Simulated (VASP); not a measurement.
Wanted: the native input for a VASP 6.6.1 run.

| Item | Value |
| --- | --- |
| Task | single point |
| Functional | PBEsol |
| Potentials or basis | VASP PAW PBE potentials, release 64 (C_h) |
| Cutoff | 1000 eV |
| k mesh | 6 × 6 × 6 |
| Occupations | gaussian, width 0.05 eV |
| Spin | no spin polarisation |
| Dipole correction | no |
| Further INCAR settings | LREAL = Auto; ALGO = Normal; EDIFF = 1e-06; NBANDS = 43 |

The structure of C (a cell with a defect) lies in POSCAR:

```
C
1.0
    0.0000000000      3.5537981836     -3.5537981836
   -3.5537981836      0.0000000000     -3.5537981836
   -3.5537981836      3.5537981836      0.0000000000
C
15
Direct
    0.2500000000      0.7500000000      0.2500000000
    0.7500000000      0.2500000000      0.2500000000
    0.2500000000      0.2500000000      0.2500000000
    0.7500000000      0.7500000000      0.7500000000
    0.2500000000      0.7500000000      0.7500000000
    0.7500000000      0.2500000000      0.7500000000
    0.2500000000      0.2500000000      0.7500000000
    0.8750000000      0.3750000000      0.3750000000
    0.3750000000      0.3750000000      0.3750000000
    0.8728102206      0.8728102206      0.1918795588
    0.3750000000      0.8750000000      0.3750000000
    0.8750000000      0.3750000000      0.8750000000
    0.3750000000      0.3750000000      0.8750000000
    0.8750000000      0.8750000000      0.8750000000
    0.3750000000      0.8750000000      0.8750000000
```

This cell differs from its parent crystal: atoms taken out, atom 10 moved 0.500 of the way to it and -0.525 Å across, host rigid.

One way to write it, as run:

INCAR

```
PREC = Accurate
ENCUT = 1000
EDIFF = 1E-6
ISMEAR = 0
SIGMA = 0.05
LREAL = Auto
LASPH = T
NELM = 120
ALGO = Normal
ISIF = 2
LWAVE = F
LCHARG = F
GGA = PS
NBANDS = 43
GGA_COMPAT = F
```

KPOINTS

```
Automatic mesh
0
Gamma
  6 6 6
```

Potentials or basis: VASP PAW PBE potentials, release 64 (C_h).

Command:

```bash
$ cat potpaw_PBE.64/C_h/POTCAR > POTCAR
$ mpirun -np 1 vasp_std > vasp.out
```

It gave:

```
Pressure               : -7.2 GPa
Largest force          : 6.375 eV/Å
Band gap on the k mesh : zero (bands 30 and 31 overlap by 1.68 eV)
```

Caveat: the cell differs from its parent crystal (atoms taken out, atom 10 moved 0.500 of the way to it and -0.525 Å across, host rigid); the PAW data sets were made with another functional, which shifts forces and pressure a little.

Run time: 17 min on 1 thread of Intel(R) Xeon(R) Platinum 8488C (Sapphire Rapids), with other jobs on the host, peak memory 0.64 GiB.
